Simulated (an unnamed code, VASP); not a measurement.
## Ca2ScC in VASP and in the unnamed code

```xyz
8
Lattice="7.7039 0.0000 0.0000 0.0000 7.7039 0.0000 0.0000 0.0000 4.2968" Properties=species:S:1:pos:R:3 pbc="T T T"
Ca    1.6189    3.8520    2.1484
Ca    3.8520    1.6189    0.0000
Ca    6.0850    3.8520    2.1484
Ca    3.8520    6.0850    0.0000
Sc    0.0000    0.0000    1.0742
Sc    0.0000    0.0000    3.2226
C     3.8520    3.8520    0.0000
C     3.8520    3.8520    2.1484
```

Alike in both runs: functional PBE; k mesh 6 × 6 × 10; occupations gaussian, width 0.1 eV; no spin polarisation.

The unnamed code relaxed the structure, and its values are those at the end. VASP's run is a single point on that final structure, the one shown.

|  | VASP | unnamed code |
| --- | --- | --- |
| version | VASP 6.6.1 | unnamed code |
| potentials or method | VASP PAW PBE potentials, release 64 (Ca_sv, Sc_sv, C) | scalar-relativistic, plane waves, PAW |
| plane-wave cutoff (eV) | 520 | 420 |
| valence electrons in the cell | 70 | 70 |

```csv
,VASP,unnamed code,unnamed code less VASP
gap on the k mesh at the Fermi level (eV),none,none,-
pressure (GPa),0.2,0.0,-0.20
rms of the force components (eV/Å),0.018,0.000,-0.0177
```

A gap of «none» marks a metal or a gap that the smearing closes.

Run times:

|  | VASP | unnamed code |
| --- | --- | --- |
| wall time | not given | 5.1 min |
| run on | 1 core | 1 thread |
| processor | AMD EPYC 9R45 (Zen 5) | Arm Neoverse V1 |
| launch command | `mpirun -np 1 vasp_std > vasp.out` | `dft run input.yaml --threads 1 --pin off --max-ram 2560MiB --backend cpu --events-out ev --progress --plain --runs-dir out` |

Each time is that of a single run on a host shared with other jobs, which can slow it. The unnamed code's time covers its whole relaxation, of 6 steps. The unnamed code was a development build. These times show the scale of the cost.
